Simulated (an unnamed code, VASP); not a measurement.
**Two plane-wave programs on SiB4Mo**

The input INCAR:

```
  ALGO = Normal
  EDIFF = 1E-6
  ENCUT = 520
  GGA = PE
  ISIF = 2
  ISMEAR = 0
  LASPH = True
  LCHARG = False
  LREAL = False
  LWAVE = False
  NBANDS = 24
  NELM = 80
  PREC = Accurate
  SIGMA = 0.1
```

File KPOINTS:

```
k-points
0
Gamma
  6 6 4
```

Contents of POSCAR:

```
SiB4Mo
1.0
    3.1243632900      0.0000000000      0.0000000000
    0.0000000000      3.1243632900      0.0000000000
    0.0000000000      0.0000000000      5.3125598100
Si B Mo
1 4 1
Direct
    0.5000000000      0.5000000000      0.5000000000
    0.0000000000      0.0000000000      0.6053310000
    0.5000000000      0.5000000000      0.1056660000
    0.5000000000      0.5000000000      0.8943340000
    0.0000000000      0.0000000000      0.3946690000
    0.0000000000      0.0000000000      0.0000000000
```

Input for the unnamed code:

```yaml
crystal:
  lattice:
    - [3.12436329, 0.0, 0.0]
    - [0.0, 3.12436329, 0.0]
    - [0.0, 0.0, 5.31255981]
  atoms:
    - { symbol: Si, position: [0.5, 0.5, 0.5] }
    - { symbol: B, position: [0.0, 0.0, 0.605331] }
    - { symbol: B, position: [0.5, 0.5, 0.105666] }
    - { symbol: B, position: [0.5, 0.5, 0.894334] }
    - { symbol: B, position: [0.0, 0.0, 0.394669] }
    - { symbol: Mo, position: [0.0, 0.0, 0.0] }
basis:
  ecutwfc: 420
kpoints:
  mp_grid: { grid: [6, 6, 4] }
hamiltonian:
  xc: pbe
scf:
  occupations: { method: gaussian, width: 0.1 }
  lower_state_search: "off"
output:
  forces: true
  stress: true
  eigenvalues: true
```

Change from the starting cell: species swapped into the DyErC4 type (P4/mmm, No. 123).

Alike in both runs: task single point; functional PBE; k mesh 6 × 6 × 4; occupations gaussian, width 0.1 eV; no spin polarisation.

|  | VASP | unnamed code |
| --- | --- | --- |
| version | VASP 6.6.1 | unnamed code |
| potentials or method | VASP PAW PBE potentials, release 64 (Si, B, Mo_sv) | scalar-relativistic, plane waves, PAW |
| plane-wave cutoff (eV) | 520 | 420 |
| valence electrons in the cell | 30 | 30 |

```tsv
	VASP	unnamed code	unnamed code less VASP
gap on the k mesh at the Fermi level (eV)	none	none	-
rms of the force components (eV/Å)	15.635	15.283	-0.3520
```

Atom by atom the forces differ by 0.352 eV/Å (rms over components). A gap of «none» marks a metal or a gap that the smearing closes.

Time and hardware:

|  | unnamed code | VASP |
| --- | --- | --- |
| wall time | 2.3 s | not given |
| run on | 1 thread | 1 core |
| processor | Arm Neoverse V1 | Intel Xeon 6975P-C (Granite Rapids) |
| launch command | `dft run input.yaml --threads 1 --pin off --max-ram 2560MiB --backend cpu --events-out ev --progress --plain --runs-dir out` | `mpirun -np 1 vasp_std > vasp.out` |

Each run was timed once on a host shared with other jobs, which can slow it. A run may also have computed things that aren't shown. The unnamed code was a development build. These times show the scale of the cost.
